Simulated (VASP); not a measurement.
# PtSe2S in VASP: further runs

The runs below take PtSe2S through single point, with PBE+D3(BJ).

Everything below comes from runs of VASP 6.6.1. Logs are shortened: lines on timing, memory, paths and dates and some standing lists are left out, and cuts for length are marked.

### Step 1. The cell of the first run

The cell holds a slab with vacuum, 4 atoms: a = 3.707 Å, b = 3.707 Å, c = 19.649 Å, α = 90.00°, β = 90.00°, γ = 120.00°.

### Step 2. Single point, PBE+D3(BJ), collinear spin

The input, INCAR:

```
SYSTEM = PtSe2S
PREC = Accurate
ENCUT = 400
EDIFF = 1E-6
ISMEAR = 0
SIGMA = 0.05
LREAL = .FALSE.
LASPH = .TRUE.
NELM = 200
ALGO = Normal
ISIF = 2
LWAVE = .FALSE.
LCHARG = .FALSE.
ISPIN = 2
MAGMOM = 0 0 0 2
LORBIT = 11
LMAXMIX = 4
LDIPOL = .TRUE.
IDIPOL = 3
DIPOL = 0.5 0.5 0.339
GGA = PE
IVDW = 12
NBANDS = 26
GGA_COMPAT = .FALSE.
NELMDL = -8
```

The input, KPOINTS:

```
regular mesh
0
G
  9 9 1
  0 0 0
```

The input, POSCAR:

```
PtSe2S
1.0
    3.7070357926      0.0000000000      0.0000000000
   -1.8535178963      3.2103871691      0.0000000000
    0.0000000000      0.0000000000     19.6490807299
Se Pt S
2 1 1
Direct
    0.6666666667      0.3333333333      0.2035718645
    0.3333333333      0.6666666667      0.3383914404
    0.0000000000      0.0000000000      0.2709816524
    0.4444444444      0.5555555556      0.5424722345
```

Potentials or basis: VASP PAW PBE potentials, release 64 (Se, Pt, S).

The run is started by

```bash
> cat potpaw_PBE.64/Se/POTCAR potpaw_PBE.64/Pt/POTCAR potpaw_PBE.64/S/POTCAR > POTCAR
> mpirun -np 1 vasp_std > vasp.out
```

OUTCAR:

```text
SYSTEM = PtSe2S
   PREC = Accurate
   ENCUT = 400
   EDIFF = 1E-6
   ISMEAR = 0
   LREAL = .FALSE.
   LASPH = .TRUE.
   NELM = 200
   ISIF = 2
   ISPIN = 2
   LORBIT = 11
   GGA = PE
   IVDW = 12
   NELMDL = -8
 IVDW          = 12

 ion  position               nearest neighbor table
   1  0.667  0.333  0.204-   3 2.52   3 2.52   3 2.52
   2  0.333  0.667  0.338-   3 2.52   3 2.52   3 2.52
   3  0.000  0.000  0.271-   1 2.52   1 2.52   1 2.52   2 2.52   2 2.52   2 2.52
   4  0.444  0.556  0.542-

  LATTYP: Found a hexagonal cell.
 ALAT       =     3.7070357926
 C/A-ratio  =     5.3004831432

  Lattice vectors:

 A1 = (   3.7070357926,   0.0000000000,   0.0000000000)
 A2 = (  -1.8535178963,   3.2103871691,   0.0000000000)
 A3 = (   0.0000000000,   0.0000000000,  19.6490807299)

Analysis of symmetry for initial positions (statically):
=====================================================================
 Subroutine PRICEL returns:
 Original cell was already a primitive cell.

 Routine SETGRP: Setting up the symmetry group for a
 hexagonal supercell.

 Subroutine GETGRP returns: Found  2 space group operations
 (whereof  2 operations were pure point group operations)
 out of a pool of 24 trial point group operations.

The static configuration has the point symmetry C_1h.

Analysis of symmetry for dynamics (positions and initial velocities):
=====================================================================
 Subroutine PRICEL returns:
 Original cell was already a primitive cell.

 Routine SETGRP: Setting up the symmetry group for a
 hexagonal supercell.

 Subroutine GETGRP returns: Found  2 space group operations
 (whereof  2 operations were pure point group operations)
 out of a pool of 24 trial point group operations.

The dynamic configuration has the point symmetry C_1h.

Analysis of structural, dynamic, and magnetic symmetry:
=====================================================================
 Subroutine PRICEL returns:
 Original cell was already a primitive cell.

 Routine SETGRP: Setting up the symmetry group for a
 hexagonal supercell.

 Subroutine GETGRP returns: Found  2 space group operations
 (whereof  2 operations were pure point group operations)
 out of a pool of 24 trial point group operations.

The overall configuration has the point symmetry C_1h.

 Subroutine INISYM returns: Found  2 space group operations
 (whereof  2 operations are pure point group operations),
 and found     1 'primitive' translations
[... 130 lines left out ...]
 Gauss-broadening in eV      SIGMA  =   0.05
  energy-cutoff  :      400.00
  volume of cell :      233.84
 maximum number of plane-waves:      4308
   NGX = 13   NGY = 13   NGZ = 65

 dipolmoment           0.000000      0.000000     -0.011626 electrons x Angstroem

 number of electron      28.0000001 magnetization       2.0002737

 dipolmoment           0.000000      0.000000      0.051965 electrons x Angstroem

 Free energy of the ion-electron system (eV)
  ---------------------------------------------------
  ext. energy  EPLUGINS =         0.00000000
  ---------------------------------------------------
  free energy    TOTEN  =       -15.84605730 eV

  energy without entropy =      -15.84199061  energy(sigma->0) =      -15.84402395

 E-fermi :  -1.7823     XC(G=0):  -4.6249

 val. band max:       -1.7874599388   @ k =  -0.2222   0.2222   0.0000
 cond. band min:      -1.7805035157   @ k =   0.3333   0.2222   0.0000
 fundamental gap:      0.0069564231
 Fermi energy:        -1.7822621877

 spin component 1

 k-point     1 :       0.0000    0.0000    0.0000
  band No.  band energies     occupation
      1     -16.2903      1.00000
      2     -14.5249      1.00000
      3     -14.1345      1.00000
      4      -7.3901      1.00000
      5      -7.3367      1.00000
      6      -7.3356      1.00000
[... 685 lines left out ...]
     25       7.3201      0.00000
     26       7.4833      0.00000

 [... further k-points ...]

 spin component 2

 k-point     1 :       0.0000    0.0000    0.0000
  band No.  band energies     occupation
      1     -16.2792      1.00000
      2     -14.5110      1.00000
      3     -12.2448      1.00000
      4      -7.3777      1.00000
      5      -7.3304      1.00000
      6      -7.3302      1.00000
[... 685 lines left out ...]
     25       7.5629      0.00000
     26       7.9222      0.00000

 [... further k-points ...]

------------------------ aborting loop because EDIFF is reached ----------------------------------------

 vacuum level on the upper side and lower side of the slab       (xc-potential included)         0.380        -0.385

 Edisp (eV)   -1.06076

 E8    (eV) :    -0.4683

  FORCE on cell =-STRESS in cart. coord.  units (eV):
  Direction    XX          YY          ZZ          XY          YZ          ZX
  --------------------------------------------------------------------------------------
  -------------------------------------------------------------------------------------
  Total      -1.23622    -1.24224    -0.60520    -0.00521     0.01396    -0.02418
  in kB      -8.46992    -8.51118    -4.14652    -0.03573     0.09563    -0.16564
  external pressure =       -7.04 kB  Pullay stress =        0.00 kB

 VOLUME and BASIS-vectors are now :
 -----------------------------------------------------------------------------
  energy-cutoff  :      400.00
  volume of cell :      233.84
      direct lattice vectors                 reciprocal lattice vectors
     3.707035793  0.000000000  0.000000000     0.269757309  0.155744455  0.000000000
    -1.853517896  3.210387169  0.000000000     0.000000000  0.311488910  0.000000000
     0.000000000  0.000000000 19.649080730     0.000000000  0.000000000  0.050892966

 POSITION                                       TOTAL-FORCE (eV/Angst)
 -----------------------------------------------------------------------------------
      1.85352      1.07013      4.00000        -0.000087      0.000050     -0.005969
     -0.00000      2.14026      6.64908         0.008373     -0.004834      0.060095
      0.00000      0.00000      5.32454        -0.001661      0.000959      0.064794
      0.61784      1.78355     10.65908        -0.006626      0.003825     -0.118921
 -----------------------------------------------------------------------------------
    total drift:                               -0.000027      0.000016      0.000824

  FREE ENERGIE OF THE ION-ELECTRON SYSTEM (eV)
  ---------------------------------------------------
  free  energy   TOTEN  =       -16.9068154523 eV

  energy  without entropy=      -16.9027487635  energy(sigma->0) =      -16.90478211

 vacuum level on the upper side and lower side of the slab         4.200         3.408

 total charge

# of ion       s       p       d       tot
------------------------------------------
    1        1.477   2.250   0.057   3.783
    2        1.480   2.239   0.057   3.776
    3        0.677   0.699   7.995   9.371
    4        1.405   2.069   0.000   3.473
--------------------------------------------------
tot          5.039   7.257   8.109  20.404

 magnetization (x)

# of ion       s       p       d       tot
------------------------------------------
    1        0.000   0.009  -0.000   0.009
    2        0.001   0.011   0.000   0.012
    3       -0.000   0.002   0.006   0.008
    4        0.030   1.151   0.000   1.181
--------------------------------------------------
tot          0.031   1.173   0.006   1.210
```

OSZICAR:

```text
N       E                     dE             d eps       ncg     rms          rms(c)
DAV:   1     0.157697665340E+03    0.15770E+03   -0.87197E+03  2600   0.674E+02
DAV:   2    -0.261326447644E+01   -0.16031E+03   -0.15155E+03  3522   0.149E+02
DAV:   3    -0.166987592972E+02   -0.14085E+02   -0.13851E+02  3160   0.475E+01
[... 32 lines left out ...]
DAV:  36    -0.158459525716E+02   -0.14929E-03   -0.11885E-04  2920   0.328E-02    0.162E-02
DAV:  37    -0.158460069717E+02   -0.54400E-04   -0.28515E-05  3246   0.159E-02    0.128E-02
DAV:  38    -0.158460346928E+02   -0.27721E-04   -0.10103E-05  3026   0.101E-02    0.798E-03
DAV:  39    -0.158460507094E+02   -0.16017E-04   -0.50640E-06  3220   0.669E-03    0.547E-03
DAV:  40    -0.158460574438E+02   -0.67344E-05   -0.43250E-06  2984   0.637E-03    0.435E-03
DAV:  41    -0.158460572964E+02    0.14739E-06   -0.28789E-06  3044   0.472E-03
   1 F= -.16906815E+02 E0= -.16904782E+02  d E =-.406669E-02  mag=     2.0002
```

stdout:

```text
POSCAR found type information on POSCAR SePtS
 POSCAR found :  3 types and       4 ions
 scaLAPACK will be used
 LDA part: xc-table for (Slater+PW92), standard interpolation
 POSCAR, INCAR and KPOINTS ok, starting setup
 FFT: planning ... GRIDC
 FFT: planning ... GRID_SOFT
 FFT: planning ... GRID
 WAVECAR not read
 entering main loop
```

Run time: 11 min. Hardware: 1 thread of Oxide Virtual Turin-like, shared host; peak memory 0.39 GiB.

What came out:

* Free energy: -16.9068 eV
* Largest force: 0.119 eV/Å
* Band gap on the k mesh: zero (filled and empty bands overlap)
* Net moment: 2.00 μB per cell
* Site moments: Se +0.01; Pt +0.01; S +1.18 μB
* Valence electrons inside the program's atomic spheres: Se 3.78; Pt 9.37; S 3.47
* Dispersion energy per atom: -0.265 eV

Forces on the atoms (eV/Å):
```
Se   0.000  0.000 -0.006
Se   0.008 -0.005  0.060
Pt  -0.002  0.001  0.065
S   -0.007  0.004 -0.119
```

Levels at points of the mesh, in eV from the Fermi level:
Spin up:
| k point | band 11 | band 12 | band 13 | band 14 | band 15 | band 16 | band 17 | band 18 | band 19 | band 20 |
| --- | --- | --- | --- | --- | --- | --- | --- | --- | --- | --- |
| (0.00, 0.00, 0.00) | -1.04 | -0.46 | -0.46 | -0.42 | -0.42 | 2.50 | 2.50 | 4.22 | 5.00 | 5.31 |
Spin down:
| k point | band 11 | band 12 | band 13 | band 14 | band 15 | band 16 |
| --- | --- | --- | --- | --- | --- | --- |
| (0.00, 0.00, 0.00) | -0.45 | -0.45 | -0.21 | 1.35 | 1.35 | 2.51 |

Caveat: spin-orbit coupling is left out, which moves the levels of the heavy elements.

### Step 3. Single point, PBE+D3(BJ), collinear spin

The input, INCAR:

```
SYSTEM = PtSe2S
ALGO = Normal
DIPOL = 0.5 0.5 0.298
EDIFF = 1E-6
ENCUT = 400
GGA = PE
GGA_COMPAT = .False.
IDIPOL = 3
ISIF = 2
ISMEAR = 0
ISPIN = 2
IVDW = 12
LASPH = .True.
LCHARG = .False.
LDIPOL = .True.
LMAXMIX = 4
LORBIT = 11
LREAL = .False.
LWAVE = .False.
MAGMOM = 0 0 0 2
NBANDS = 26
NELM = 200
NELMDL = -8
PREC = Accurate
SIGMA = 0.05
```

The input, KPOINTS:

```
k-points
0
Gamma
  9 9 1
  0 0 0
```

POSCAR: that of step 2 with these lines changed.

```diff
@@ -11,2 +11,2 @@
     0.0000000000      0.0000000000      0.2709816524
-    0.4444444444      0.5555555556      0.5424722345
+    0.8888888889      0.1111111111      0.3785968836
```

Potentials or basis: VASP PAW PBE potentials, release 64 (Se, Pt, S).

The run is started by

```bash
> cat potpaw_PBE.64/Se/POTCAR potpaw_PBE.64/Pt/POTCAR potpaw_PBE.64/S/POTCAR > POTCAR
> mpirun -np 1 vasp_std > vasp.out
```

Wall time 7.2 min (1 thread of Oxide Virtual Turin-like, shared host); peak memory 0.39 GiB.

The run converged. Its results:

```yaml
Free_energy: -15.3902 eV
Largest_force: 6.780 eV/Å
Band_gap_on_the_k_mesh: zero (filled and empty bands overlap)
Net_moment: 0.00 μB per cell
Valence_electrons_inside_the_program's_atomic_spheres: Se 3.79, 4.08; Pt 9.67; S 3.80
Dispersion_energy_per_atom: -0.349 eV
```

Forces in eV/Å, atoms in the order of the input:
```
Se   0.361 -0.208 -0.921
Se  -1.445  0.834 -2.927
Pt   0.848 -0.490 -2.926
S    0.236 -0.136  6.774
```

Levels at points of the mesh, in eV from the Fermi level:
Spin up:
| k point | band 11 | band 12 | band 13 | band 14 | band 15 | band 16 | band 17 | band 18 |
| --- | --- | --- | --- | --- | --- | --- | --- | --- |
| (0.00, 0.00, 0.00) | -2.88 | -1.99 | -1.58 | -0.14 | 0.32 | 1.41 | 3.16 | 3.27 |
Spin down:
```tsv
k point	band 10	band 11	band 12	band 13	band 14	band 15	band 16	band 17	band 18	band 19
(0.00, 0.00, 0.00)	-4.30	-2.88	-1.99	-1.58	-0.14	0.32	1.41	3.16	3.27	3.91
```

Caveat: spin-orbit coupling is left out, which moves the levels of the heavy elements.

### Step 4. Single point, PBE+D3(BJ), collinear spin

The input, INCAR:

```
SYSTEM = PtSe2S
PREC = Accurate
ENCUT = 400
EDIFF = 1E-6
ISMEAR = 0
SIGMA = 0.05
LREAL = .FALSE.
LASPH = .TRUE.
NELM = 200
ALGO = Normal
ISIF = 2
LWAVE = .FALSE.
LCHARG = .TRUE.
ISPIN = 2
MAGMOM = 0 0 0 2
LORBIT = 11
LMAXMIX = 4
LDIPOL = .TRUE.
IDIPOL = 3
DIPOL = 0.5 0.5 0.324
GGA = PE
IVDW = 12
LELF = .TRUE.
LVHAR = .TRUE.
LVACPOTAV = .TRUE.
NBANDS = 26
GGA_COMPAT = .FALSE.
NELMDL = -8
```

The input, KPOINTS:

```
Automatic mesh
0
G
  9 9 1
  0 0 0
```

POSCAR: that of step 3 with these lines changed.

```diff
@@ -11,2 +11,2 @@
     0.0000000000      0.0000000000      0.2709816524
-    0.8888888889      0.1111111111      0.3785968836
+    1.2222222222     -0.2222222222      0.4814006752
```

The run is started by

```bash
> cat potpaw_PBE.64/Se/POTCAR potpaw_PBE.64/Pt/POTCAR potpaw_PBE.64/S/POTCAR > POTCAR
> mpirun -np 1 vasp_std > vasp.out
```

It took 8.3 min on 1 thread of Oxide Virtual Turin-like, shared host; peak memory 0.37 GiB.

The run converged. Its results:

```
Free energy                                           : -17.2438 eV
Largest force                                         : 0.516 eV/Å
Band gap on the k mesh                                : zero (filled and empty bands overlap)
Net moment                                            : 1.98 μB per cell
Site moments                                          : Se +0.08, +0.06; Pt +0.09; S +1.04 μB
Valence electrons inside the program's atomic spheres : Se 3.78, 3.75; Pt 9.38; S 3.48
Dispersion energy per atom                            : -0.292 eV
```

Forces in eV/Å, atoms in the order of the input:
```
Se   0.042 -0.024 -0.109
Se  -0.139  0.080  0.385
Pt  -0.005  0.003  0.226
S    0.103 -0.059 -0.502
```

Levels at points of the mesh, in eV from the Fermi level:
Spin up:
| k point | band 13 | band 14 | band 15 | band 16 | band 17 | band 18 |
| --- | --- | --- | --- | --- | --- | --- |
| (0.00, 0.00, 0.00) | -0.46 | -0.24 | -0.17 | 2.11 | 2.12 | 4.03 |
Spin down:
| k point | band 9 | band 10 | band 11 | band 12 | band 13 | band 14 | band 15 | band 16 | band 17 | band 18 |
| --- | --- | --- | --- | --- | --- | --- | --- | --- | --- | --- |
| (0.00, 0.00, 0.00) | -2.35 | -1.77 | -0.82 | -0.81 | 0.53 | 1.26 | 1.34 | 2.20 | 2.24 | 4.08 |

Caveat: spin-orbit coupling is left out, which moves the levels of the heavy elements.

### Step 5. The runs side by side

```tsv
cell	gap on the mesh (eV)	moment (μB)	largest force (eV/Å)
as given, atomic positions A	none	2.00	0.12
as given, atomic positions B	none	0.00	6.78
as given, atomic positions C	none	1.98	0.52
```

Alike in all rows: task single point; level PBE+D3(BJ); potentials or basis VASP PAW PBE potentials, release 64 (Se, Pt, S); spin collinear; k mesh 9 × 9 × 1; cutoff (eV) 400; smearing gaussian 0.05 eV.

Caveats: spin-orbit coupling is left out, which moves the levels of the heavy elements.

Total energies depend on the potentials used, so only differences within one code and one set of settings carry meaning.

The gap in the log of VASP goes by the Fermi energy; the results here count the filled bands.